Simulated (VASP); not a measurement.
A run of VASP 6.6.1:

The input POSCAR:

```
MgSe
1.0
    0.0000000000      2.9689276942      2.9689276942
    2.9689276942      0.0000000000      2.9689276942
    2.9689276942      2.9689276942      0.0000000000
Mg Se
1 1
Direct
    0.0000000000      0.0000000000      0.0000000000
    0.2500000000      0.2500000000      0.2500000000
```

INCAR.step1

```
ALGO = Normal
EDIFF = 1E-5
ENCUT = 660
GGA = PE
GGA_COMPAT = False
ISMEAR = 0
LASPH = True
LCHARG = False
LREAL = False
LWAVE = True
NBANDS = 11
NELM = 120
PREC = Accurate
SIGMA = 0.1
```

Contents of INCAR.step2:

```
ALGO = Normal
EDIFF = 1E-6
ENCUT = 660
GGA_COMPAT = False
ISIF = 2
ISMEAR = 0
ISTART = 1
LASPH = True
LCHARG = False
LMIXTAU = True
LREAL = False
LWAVE = False
METAGGA = R2SCAN
NBANDS = 11
NELM = 120
PREC = Accurate
SIGMA = 0.1
```

File KPOINTS:

```
k-points
0
Gamma
  4 4 4
```

Potentials or basis: VASP PAW PBE potentials, release 64 (Mg, Se).

The run is started by

```bash
$ cat potpaw_PBE.64/Mg/POTCAR potpaw_PBE.64/Se/POTCAR > POTCAR
$ cp INCAR.step1 INCAR
$ mpirun -np 1 vasp_std > vasp.out
$ cp INCAR.step2 INCAR
$ mpirun -np 1 vasp_std > vasp.out
```

Hardware: 1 thread of Intel(R) Xeon(R) Platinum 8259CL CPU @ 2.50GHz (Skylake/Cascade Lake), on a shared host.

How long does it take, and how much memory?

Wall time 44 s on 1 thread of Intel(R) Xeon(R) Platinum 8259CL CPU @ 2.50GHz (Skylake/Cascade Lake) (shared host), peak memory 0.22 GiB. Counts: k points 8.
